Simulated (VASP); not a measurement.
Write the native input for VASP 6.6.1 that does the following.

| Item | Value |
| --- | --- |
| Task | single point |
| Functional | PBEsol |
| Potentials or basis | VASP PAW PBE potentials, release 64 (K_sv, Ca_sv, Hf_pv, Sb, O) |
| Cutoff | 520 eV |
| k mesh | 6 × 6 × 6 |
| Occupations | gaussian, width 0.05 eV |
| Spin | no spin polarisation |
| Dipole correction | no |
| Further INCAR settings | ALGO = Normal; EDIFF = 1e-06; NBANDS = 46; ISYM = 0 |

The structure of KCaHfSbO6 lies in POSCAR:

```
KCaHfSbO6
1.0
    0.0000000000      4.0194861433      4.0194861433
    4.0194861433      0.0000000000      4.0194861433
    4.0194861433      4.0194861433      0.0000000000
K Ca Hf Sb O
1 1 1 1 6
Direct
    0.2500020186      0.2499978475      0.2499978475
    0.7539605372      0.7457767300      0.7457767300
   -0.0001480040      0.0001578222      0.0001578222
    0.5003118541      0.4996674583      0.4996674583
    0.7459366192      0.2553597750      0.2553597750
    0.2530798569      0.7459366192      0.7459366192
    0.7251180352      0.7654991338      0.2383901049
    0.2700495269      0.2394139537      0.7667552032
    0.2700495269      0.7667552032      0.2394139537
    0.7251180352      0.2383901049      0.7654991338
```

One way to write it, as run:

INCAR

```
ALGO = Normal
EDIFF = 1E-6
ENCUT = 520
GGA = PS
ISIF = 2
ISMEAR = 0
ISYM = 0
LASPH = T
LCHARG = T
LELF = T
LREAL = F
LVHAR = T
LWAVE = F
NBANDS = 46
NELM = 80
PREC = Accurate
SIGMA = 0.05
```

KPOINTS

```
k-points
0
Gamma
  6 6 6
```

Potentials or basis: VASP PAW PBE potentials, release 64 (K_sv, Ca_sv, Hf_pv, Sb, O).

The run is started by

```console
$ cat potpaw_PBE.64/K_sv/POTCAR potpaw_PBE.64/Ca_sv/POTCAR potpaw_PBE.64/Hf_pv/POTCAR potpaw_PBE.64/Sb/POTCAR potpaw_PBE.64/O/POTCAR > POTCAR
$ mpirun -np 1 vasp_std > vasp.out
```

It gave:

```json
{"Pressure": "-0.2 GPa", "Largest force": "1.363 eV/Å", "Band gap on the k mesh": "3.28 eV"}
```

Caveat: the PAW data sets were made with another functional, which shifts forces and pressure a little; spin-orbit coupling is left out, which moves the levels of the heavy elements.

Wall time 11 min on 1 thread of Intel(R) Xeon(R) Platinum 8488C (Sapphire Rapids), with other jobs on the host, peak memory 0.74 GiB.
